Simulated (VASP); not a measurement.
Input of a VASP 6.6.1 run:

The input INCAR:

```
SYSTEM = K2F
  PREC = Accurate
  ENCUT = 520
  EDIFF = 1E-6
  ISMEAR = 0
  SIGMA = 0.1
  LREAL = .False.
  LASPH = .True.
  NELM = 80
  ALGO = Normal
  ISIF = 2
  LWAVE = .False.
  LCHARG = .True.
  GGA = PE
  LELF = .True.
  LVHAR = .True.
  NBANDS = 34
```

File KPOINTS:

```
Automatic mesh
0
Gamma
  6 6 6
  0 0 0
```

The input POSCAR:

```
K2F
1.0
    0.0000000000      5.1625086216      5.1625086216
    5.1625086216      0.0000000000      5.1625086216
    5.1625086216      5.1625086216      0.0000000000
K F
4 2
Direct
    0.1250000000      0.1250000000      0.1250000000
    0.6250000000      0.1250000000      0.1250000000
    0.1250000000      0.6250000000      0.1250000000
    0.1250000000      0.1250000000      0.6250000000
    0.5000000000      0.5000000000      0.5000000000
    0.7500000000      0.7500000000      0.7500000000
```

Potentials or basis: VASP PAW PBE potentials, release 64 (K_sv, F).

Run with:

```sh
$ cat potpaw_PBE.64/K_sv/POTCAR potpaw_PBE.64/F/POTCAR > POTCAR
$ mpirun -np 1 vasp_std > vasp.out
```

Problem. Estimate the band gap on the k mesh.

Solution. Zero (bands 25 and 26 overlap by 0.03 eV).

Problem. Estimate the pressure.

Solution. 0.0 GPa.

The PBE single point behind this (6 atoms in its input) took 1.7 min on one MPI rank of Intel Xeon 6975P-C (Granite Rapids). The host was shared with other jobs.
